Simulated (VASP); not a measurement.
# Ni (Im-3m) in VASP: single point with PBE

Aim: the single point of Ni with PBE.

Program: VASP 6.6.1. These are calculated values, not measurements. Logs are shortened: lines on timing, memory, paths and dates and some standing lists are left out, and cuts for length are marked.

### 1 The cell of the first run

The structure is cubic, space group Im-3m (No. 229). Conventional cell: a = 2.801 Å, b = 2.801 Å, c = 2.801 Å, α = 90.00°, β = 90.00°, γ = 90.00°. Within 3.2 Å of Ni (site symmetry m-3m) lie 14 Ni at 2.43 to 2.80 Å.

### 2 Single point, PBE

Contents of INCAR:

```
SYSTEM = Ni
ALGO     = Normal         ! electronic algorithm
EDIFF    = 1E-7           ! SCF threshold, eV
ENCUT    = 520            ! plane-wave cutoff, eV
GGA      = PE             ! functional
ISIF     = 2              ! what is computed and relaxed
ISMEAR   = -1             ! smearing method
LASPH    = .TRUE.         ! aspherical terms in the spheres
LCHARG   = .FALSE.        ! write CHGCAR
LREAL    = .FALSE.        ! projectors in reciprocal space
LWAVE    = .FALSE.        ! write WAVECAR
NBANDS   = 11             ! bands
NELM     = 60             ! most SCF steps
PREC     = Accurate       ! precision mode
SIGMA    = 0.13605693000000002 ! smearing width, eV
```

Contents of KPOINTS:

```
k-points
0
G
  16 16 16
  0 0 0
```

Contents of POSCAR:

```
Ni
1.0
   -1.4002975558      1.4002975558      1.4002975558
    1.4002975558     -1.4002975558      1.4002975558
    1.4002975558      1.4002975558     -1.4002975558
Ni
1
Direct
    0.0000000000      0.0000000000      0.0000000000
```

Potentials or basis: VASP PAW PBE potentials, release 64 (Ni).

Command:

```console
$ cat potpaw_PBE.64/Ni/POTCAR > POTCAR
$ mpirun -np 1 vasp_std > vasp.out
```

OUTCAR:

```text
SYSTEM = Ni
   EDIFF = 1E-7
   ENCUT = 520
   GGA = PE
   ISIF = 2
   ISMEAR = -1
   LASPH = .TRUE.
   LREAL = .FALSE.
   NELM = 60
   PREC = Accurate

 ion  position               nearest neighbor table
   1  0.000  0.000  0.000-

  LATTYP: Found a body centered cubic cell.
 ALAT       =     2.8005951116

  Lattice vectors:

 A1 = (  -1.4002975558,   1.4002975558,   1.4002975558)
 A2 = (   1.4002975558,  -1.4002975558,   1.4002975558)
 A3 = (   1.4002975558,   1.4002975558,  -1.4002975558)

Analysis of symmetry for initial positions (statically):
=====================================================================
 Subroutine PRICEL returns:
 Original cell was already a primitive cell.

 Routine SETGRP: Setting up the symmetry group for a
 body centered cubic supercell.

 Subroutine GETGRP returns: Found 48 space group operations
 (whereof 48 operations were pure point group operations)
 out of a pool of 48 trial point group operations.

The static configuration has the point symmetry O_h .

Analysis of symmetry for dynamics (positions and initial velocities):
=====================================================================
 Subroutine PRICEL returns:
 Original cell was already a primitive cell.

 Routine SETGRP: Setting up the symmetry group for a
 body centered cubic supercell.

 Subroutine GETGRP returns: Found 48 space group operations
 (whereof 48 operations were pure point group operations)
 out of a pool of 48 trial point group operations.

The dynamic configuration has the point symmetry O_h .

 Subroutine INISYM returns: Found 48 space group operations
 (whereof 48 operations are pure point group operations),
 and found     1 'primitive' translations

----------------------------------------------------------------------------------------

                                     Primitive cell

  volume of cell :      10.9830

  direct lattice vectors                    reciprocal lattice vectors
    -1.400297556  1.400297556  1.400297556     0.000000000  0.357066966  0.357066966
     1.400297556 -1.400297556  1.400297556     0.357066966  0.000000000  0.357066966
     1.400297556  1.400297556 -1.400297556     0.357066966  0.357066966  0.000000000

  length of vectors
     2.425386512  2.425386512  2.425386512     0.504968946  0.504968946  0.504968946

  position of ions in fractional coordinates (direct lattice)
     0.000000000  0.000000000  0.000000000

  ion indices of the primitive-cell ions
   primitive index   ion index
                 1           1

----------------------------------------------------------------------------------------

 KPOINTS: k-points

Automatic generation of k-mesh.
 Grid dimensions read from file:
 generate k-points for:   16   16   16

 Generating k-lattice:

  Cartesian coordinates                     Fractional coordinates (reciprocal lattice)
     0.000000000  0.022316685  0.022316685     0.062500000  0.000000000  0.000000000
     0.022316685  0.000000000  0.022316685     0.000000000  0.062500000  0.000000000
     0.022316685  0.022316685  0.000000000     0.000000000  0.000000000  0.062500000

  Length of vectors
     0.031560559  0.031560559  0.031560559

  Shift w.r.t. Gamma in fractional coordinates (k-lattice)
     0.000000000  0.000000000  0.000000000

 Subroutine IBZKPT returns following result:
 ===========================================

 Found    145 irreducible k-points:

 Following reciprocal coordinates:
            Coordinates               Weight
  0.000000  0.000000  0.000000      1.000000
  0.062500  0.000000  0.000000     12.000000
  0.125000  0.000000  0.000000     12.000000
  0.187500  0.000000  0.000000     12.000000
  0.250000  0.000000  0.000000     12.000000
  0.312500  0.000000  0.000000     12.000000
[... 16 lines left out ...]
  0.187500  0.187500  0.000000     24.000000
  0.250000  0.187500  0.000000     48.000000
 [... further k-points ...]
   k-points           NKPTS =    145   k-points in BZ     NKDIM =    145   number of bands    NBANDS=     11
   number of dos      NEDOS =    301   number of ions     NIONS =      1
   total plane-waves  NPLWV =   5832
   dimension x,y,z NGX =    18 NGY =   18 NGZ =   18
   dimension x,y,z NGXF=    36 NGYF=   36 NGZF=   36
   ions per type =               1
   NGX,Y,Z   is equivalent  to a cutoff of  12.34, 12.34, 12.34 a.u.
   NGXF,Y,Z  is equivalent  to a cutoff of  24.68, 24.68, 24.68 a.u.
 SYSTEM =  Ni
   PREC   = accura    normal or accurate (medium, high low for compatibility)
   ISTART =      0    job   : 0-new  1-cont  2-samecut
   ICHARG =      2    charge: 1-file 2-atom 10-const
   ISPIN  =      1    spin polarized calculation?
   LNONCOLLINEAR =      F non collinear calculations
   LSORBIT =      F    spin-orbit coupling
   LASPH  =      T    aspherical Exc in radial PAW
   ENCUT  =  520.0 eV  38.22 Ry    6.18 a.u.   4.51  4.51  4.51*2*pi/ulx,y,z
   NELM   =     60;   NELMIN=  2; NELMDL= -5     # of ELM steps
   EDIFF  = 0.1E-06   stopping-criterion for ELM
   LREAL  =      F    real-space projection
   EDIFFG = 0.1E-05   stopping-criterion for IOM
   NSW    =      0    number of steps for IOM
   IBRION =     -1    ionic relax: 0-MD 1-quasi-New 2-CG
   NFREE  =      0    steps in history (QN), initial steepest desc. (CG)
   ISIF   =      2    stress and relaxation
   ISYM   =      2    0-nonsym 1-usesym 2-fastsym
   POTIM  = 0.5000    time-step for ionic-motion
   TEBEG  =    0.0;   TEEND  =   0.0 temperature during run
   PSTRESS=    0.0 pullay stress
   NELECT =      10.0000    total number of electrons
   NUPDOWN=      -1.0000    fix difference up-down
   EMIN   =  10.00;   EMAX   =-10.00  energy-range for DOS
   EFERMI =   0.00;   METHOD = LEGACY
   ISMEAR =    -1;   SIGMA  =   0.14  broadening in eV -4-tet -1-fermi 0-gaus
   EFERMI_NEDOS =   21; number of points for ismear=-14 and -15
   IALGO  =     38    algorithm
   IMIX   =      4    mixing-type and parameters
     AMIX     =   0.40;   BMIX     =  1.00
     AMIX_MAG =   1.60;   BMIX_MAG =  1.00
  volume/ion in A,a.u.               =      10.98        74.12
  Fermi-wavevector in a.u.,A,eV,Ry     =   1.586723  2.998472 34.255259  2.517690
  Thomas-Fermi vector in A             =   2.685991
   LORBIT       =      0    0 simple, 1 ext, 2 COOP (PROOUT), +10 PAW based schemes
   GGA     = PE    functional components
   LHFCALC =     F    Hartree Fock is set to
   AEXX    =    0.0000 exact exchange contribution
   IVDW    =     0    specifies the selected vdW correction
   LEPSILON=     F    determine dielectric tensor
   LRPA    =     F    only Hartree local field effects (RPA)
 non-spin polarized calculation
  energy-cutoff  :      520.00
  volume of cell :       10.98
 maximum number of plane-waves:       321
   NGX =  9   NGY =  9   NGZ =  9

 number of electron      10.0000000 magnetization

 number of electron       9.9999984 magnetization

 Free energy of the ion-electron system (eV)
  ---------------------------------------------------
  ext. energy  EPLUGINS =         0.00000000
  ---------------------------------------------------
  free energy    TOTEN  =        -5.42327603 eV

  energy without entropy =       -5.29509945  energy(sigma->0) =       -5.35918774

 E-fermi :   9.0790     XC(G=0): -13.1964

 val. band max:        9.0763652511   @ k =  -0.2500   0.3125   0.1250
 cond. band min:       9.0925838585   @ k =   0.5000   0.5000   0.4375
 fundamental gap:      0.0162186074
 Fermi energy:         9.0790066727

 k-point     1 :       0.0000    0.0000    0.0000
  band No.  band energies     occupation
      1       0.2877      2.00000
      2       7.1800      2.00000
      3       7.1800      2.00000
      4       7.1800      2.00000
      5       8.4834      1.97520
      6       8.4834      1.97520
      7      35.4258      0.00000
      8      35.4258      0.00000
      9      35.4258      0.00000
     10      40.2720      0.00000
     11      40.2720      0.00000

 k-point     2 :       0.0625    0.0000    0.0000
  band No.  band energies     occupation
      1       0.4484      2.00000
      2       7.1426      2.00000
      3       7.1768      2.00000
      4       7.2533      2.00000
      5       8.4459      1.98112
      6       8.4863      1.97467
      7      34.1035      0.00000
      8      35.1132      0.00000
      9      35.2077      0.00000
     10      39.1160      0.00000
     11      39.2472      0.00000

 k-point     3 :       0.1250    0.0000    0.0000
  band No.  band energies     occupation
      1       0.9220      2.00000
      2       7.0371      2.00000
      3       7.1560      2.00000
      4       7.4665      1.99999
      5       8.3598      1.98993
      6       8.4959      1.97285
      7      31.2587      0.00000
      8      34.0268      0.00000
      9      34.7097      0.00000
     10      36.9301      0.00000
     11      37.9817      0.00000

 k-point     4 :       0.1875    0.0000    0.0000
  band No.  band energies     occupation
      1       1.6779      2.00000
      2       6.8817      2.00000
      3       7.1001      2.00000
      4       7.7978      1.99984
      5       8.2888      1.99401
      6       8.5137      1.96911
      7      28.0106      0.00000
      8      32.5186      0.00000
      9      34.1614      0.00000
     10      34.8174      0.00000
     11      37.1570      0.00000
[... 239 lines left out ...]
 k-point    22 :       0.4375    0.1250    0.0000
  band No.  band energies     occupation
      1       5.0354      2.00000
      2       6.2889      2.00000
      3       7.7440      1.99989
      4       8.4123      1.98522
      5       8.8917      1.59686
      6      11.2594      0.00000
      7      15.7949      0.00000
      8      24.6200      0.00000
      9      28.4742      0.00000
     10      34.7130      0.00000
     11      39.8349      0.00000

 k-point    23 :       0.1875    0.1875    0.0000
  band No.  band energies     occupation
      1       3.9766      2.00000
      2       6.5821      2.00000
      3       6.6959      2.00000
      4       8.2056      1.99675
      5       8.6451      1.92085
      6       9.1616      0.70556
      7      23.6251      0.00000
      8      24.3223      0.00000
      9      30.3124      0.00000
     10      35.7453      0.00000
     11      38.9978      0.00000

 k-point    24 :       0.2500    0.1875    0.0000
  band No.  band energies     occupation
      1       4.8018      2.00000
      2       6.4251      2.00000
      3       6.7371      2.00000
      4       8.2714      1.99473
      5       8.6951      1.88764
      6       9.9497      0.00332
      7      20.9336      0.00000
      8      23.0912      0.00000
      9      29.3679      0.00000
     10      35.8427      0.00000
     11      39.5298      0.00000

 [... further k-points ...]

------------------------ aborting loop because EDIFF is reached ----------------------------------------

  FORCE on cell =-STRESS in cart. coord.  units (eV):
  Direction    XX          YY          ZZ          XY          YZ          ZX
  --------------------------------------------------------------------------------------
  -------------------------------------------------------------------------------------
  Total       -0.0328339     -0.0328339     -0.0328339     -0.0000000      0.0000000      0.0000000
  in kB       -4.7897371     -4.7897371     -4.7897371     -0.0000000      0.0000000      0.0000000
  external PRESSURE =      -4.7897371 kB  Pullay stress =       0.0000000 kB

 VOLUME and BASIS-vectors are now :
 -----------------------------------------------------------------------------
  energy-cutoff  :      520.00
  volume of cell :       10.98
      direct lattice vectors                 reciprocal lattice vectors
    -1.400297556  1.400297556  1.400297556     0.000000000  0.357066966  0.357066966
     1.400297556 -1.400297556  1.400297556     0.357066966  0.000000000  0.357066966
     1.400297556  1.400297556 -1.400297556     0.357066966  0.357066966  0.000000000

 POSITION                                       TOTAL-FORCE (eV/Angst)
 -----------------------------------------------------------------------------------
      0.00000      0.00000      0.00000        -0.000000     -0.000000     -0.000000
 -----------------------------------------------------------------------------------
    total drift:                                0.000000     -0.000000      0.000000

  FREE ENERGIE OF THE ION-ELECTRON SYSTEM (eV)
  ---------------------------------------------------
  free  energy   TOTEN  =        -5.4232760306 eV

  energy  without entropy=       -5.2950994452  energy(sigma->0) =       -5.35918774
```

Wall time 29 s (1 thread of AMD EPYC 7R13, shared host); peak memory 0.1 GiB.

What came out:

```yaml
Free_energy: -5.4233 eV
Pressure: -0.5 GPa
Band_gap_on_the_k_mesh: zero (band 5 reaches 9.42 eV, above the bottom of band 6 at 8.42 eV)
```

Levels at points of the mesh, in eV from the Fermi level:
| k point | band 2 | band 3 | band 4 | band 5 | band 6 | band 7 | band 8 | band 9 |
| --- | --- | --- | --- | --- | --- | --- | --- | --- |
| (0.00, 0.00, 0.00) | -1.90 | -1.90 | -1.90 | -0.60 | -0.60 | 26.35 | 26.35 | 26.35 |
| (0.50, 0.00, 0.00) | -2.83 | -0.64 | -0.44 | 0.31 | 0.35 | 6.62 | 19.03 | 19.99 |
| (0.50, 0.50, 0.50) | -3.92 | 0.13 | 0.13 | 0.13 | 9.78 | 9.78 | 9.78 | 15.66 |

Caveat: the run has no spin polarisation. Spin polarisation is off, so any magnetic state and its effect on volume and gap are missing.
